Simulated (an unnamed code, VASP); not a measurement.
One calculation of Pd, two programs

```xyz
2
Lattice="0.0000 2.5141 2.5141 2.5141 0.0000 2.5141 2.5141 2.5141 0.0000" Properties=species:S:1:pos:R:3 pbc="T T T"
Pd    0.0000    0.0000    0.0000
Pd    2.5141    2.5141    2.5141
```

Alike in both runs: task relaxation of cell and atoms; functional RPBE; k mesh 11 × 11 × 11; occupations fermi-dirac, width 0.05 eV; collinear spin.

|  | VASP | unnamed code |
| --- | --- | --- |
| version | VASP 6.6.1 | unnamed code |
| potentials or method | VASP PAW PBE potentials, release 64 (Pd) | plane waves (420 eV) with PAW, scalar-relativistic |
| plane-wave cutoff (eV) | 600 | 420 |
| valence electrons in the cell | 20 | 36 |

The unnamed code gave:

| Item | Value |
| --- | --- |
| net moment per atom (μB) | 0.00 |
| relaxed volume (Å³/atom) | 18.45 |
| relaxed length of the cell vector where the two differ most in proportion (Å) | 3.737 |

Q: Estimate VASP's values.

A: net moment per atom (μB): 0.00; relaxed volume (Å³/atom): 18.42; relaxed length of the cell vector where the two differ most in proportion (Å): 3.735.

VASP's potentials were made for PBE, not for RPBE. VASP's potentials hold 20 valence electrons a cell and the unnamed code's 36, so a difference there can come from the potentials and not from the codes. The unnamed code's warnings: seeded moment not kept.

Noted on VASP's run: the volume moved by over 15 %.
